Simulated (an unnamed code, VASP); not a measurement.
**C: VASP beside the unnamed code**

```
C
1.0
     5.69518    0.00000    0.00000
    -2.84759    4.93217    0.00000
     0.00000    0.00000    1.27669
C
3
Direct
  0.00000 0.00000 0.00000
  0.33333 0.66667 0.50000
  0.66667 0.33333 0.50000
```

Alike in both runs: functional LDA; k mesh 11 × 11 × 15; occupations fermi-dirac, width 0.1 eV; no spin polarisation.

The unnamed code relaxed the structure, and its values are those at the end. VASP's run is a single point on that final structure, the one shown.

|  | VASP | unnamed code |
| --- | --- | --- |
| version | VASP 6.6.1 | unnamed code |
| potentials or method | VASP PAW LDA potentials, release 64 (C), cutoff 520 eV | plane waves (420 eV) with PAW, scalar-relativistic |
| valence electrons in the cell | 12 | 12 |

The unnamed code gave:

| Quantity | Value |
| --- | --- |
| pressure (GPa) | 0.0 |

Problem. Estimate VASP's values.

Solution. Pressure (GPa): -0.1.

LDA's correlation is that of Perdew and Zunger in VASP and of Perdew and Wang (1992) in the unnamed code.

Cost of the runs:

|  | VASP | unnamed code |
| --- | --- | --- |
| wall time | not given | 34 s |
| run on | 1 core | 2 threads |
| processor | Intel Xeon Platinum 8488C (Sapphire Rapids) | Arm Neoverse V1 |
| launch command | `mpirun -np 1 vasp_std > vasp.out` | not recorded |

Each time is that of a single run on a host shared with other jobs, which can slow it. The unnamed code's time covers its whole relaxation, of 34 steps. The unnamed code was a development build.
